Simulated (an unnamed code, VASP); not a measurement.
## MgF2: VASP beside the unnamed code

File POSCAR:

```
MgF2
1.0
    4.6220159946      0.0000000000      0.0000000000
    0.0000000000      4.6220159946      0.0000000000
    0.0000000000      0.0000000000      3.1679562299
Mg F
2 4
Direct
    0.0000000000      0.0000000000      0.0000000000
    0.5000000000      0.5000000000      0.5000000000
    0.3043218350      0.3043218350      0.0000000000
    0.1956781650      0.8043218350      0.5000000000
    0.8043218350      0.1956781650      0.5000000000
    0.6956781650      0.6956781650      0.0000000000
```

Contents of INCAR.step1:

```
SYSTEM = MgF2
PREC = Accurate
ENCUT = 920
ISMEAR = 0
SIGMA = 0.01
LREAL = .FALSE.
LASPH = .TRUE.
NELM = 120
NBANDS = 33
GGA = PE
ALGO = Normal
EDIFF = 1E-5
LWAVE = .TRUE.
LCHARG = .FALSE.
GGA_COMPAT = .FALSE.
```

INCAR.step2

```
SYSTEM = MgF2
PREC = Accurate
ENCUT = 920
EDIFF = 1E-6
ISMEAR = 0
SIGMA = 0.01
LREAL = .FALSE.
LASPH = .TRUE.
NELM = 120
ALGO = Normal
ISIF = 2
LWAVE = .FALSE.
LCHARG = .FALSE.
METAGGA = R2SCAN
LMIXTAU = .TRUE.
NBANDS = 33
ISTART = 1
GGA_COMPAT = .FALSE.
```

The input KPOINTS:

```
regular mesh
0
G
  6 6 8
  0 0 0
```

Input for the unnamed code:

```yaml
crystal:
  lattice:
    - [4.6220159946, 0.0, 0.0]
    - [0.0, 4.6220159946, 0.0]
    - [0.0, 0.0, 3.1679562299]
  atoms:
    - { symbol: Mg, position: [0.0, 0.0, 0.0] }
    - { symbol: Mg, position: [0.5, 0.5, 0.5] }
    - { symbol: F, position: [0.304321835, 0.304321835, 0.0] }
    - { symbol: F, position: [0.195678165, 0.804321835, 0.5] }
    - { symbol: F, position: [0.804321835, 0.195678165, 0.5] }
    - { symbol: F, position: [0.695678165, 0.695678165, 0.0] }
kpoints:
  mp_grid: { grid: [6, 6, 8] }
  band_path:
    path:
      - [0.0, 0.0, 0.0]
      - [0.0, 0.5, 0.0]
      - [0.5, 0.5, 0.0]
      - [0.0, 0.0, 0.5]
      - [0.0, 0.5, 0.5]
      - [0.5, 0.5, 0.5]
    npoints: 1
hamiltonian:
  xc: r2scan
scf:
  occupations: { method: fixed }
  n_extra_bands: 5
output:
  forces: true
  stress: true
  eigenvalues: true
```

Change from the starting cell: uniaxial_z strain +4.0%.

Alike in both runs: task single point; functional r2SCAN; k mesh 6 × 6 × 8; no spin polarisation.

|  | VASP | unnamed code |
| --- | --- | --- |
| version | VASP 6.6.1 | unnamed code |
| potentials or method | VASP PAW PBE potentials, release 64 (Mg_sv, F) | plane waves, PAW |
| plane-wave cutoff (eV) | 920 | 500 |
| occupations | gaussian, width 0.01 eV | fixed |
| valence electrons in the cell | 48 | 48 |

VASP gave:

| Item | Value |
| --- | --- |
| gap on the k mesh at the Fermi level (eV) | 7.74 |
| pressure (GPa) | -3.8 |
| traceless stress, the component that is largest in VASP (GPa) | -3.25 |

Q: Which values does the unnamed code return?

A: gap on the k mesh at the Fermi level (eV): 7.74; pressure (GPa): -4.1; traceless stress, the component that is largest in VASP (GPa): -3.40.

VASP's potentials were made for PBE, not for r2SCAN.

Cost of the runs:

- unnamed code: 4.1 s of wall time on 2 threads of an AMD EPYC 7R13 (Zen 3), started by `dft run input.yaml --threads 2 --pin off --max-ram 20275MiB --backend cpu --events-out ev --progress --plain --runs-dir out`.

Each time is that of a single run on a host shared with other jobs, which can slow it. A time includes anything else that the run computed. The unnamed code was a development build. These times show the scale of the cost.
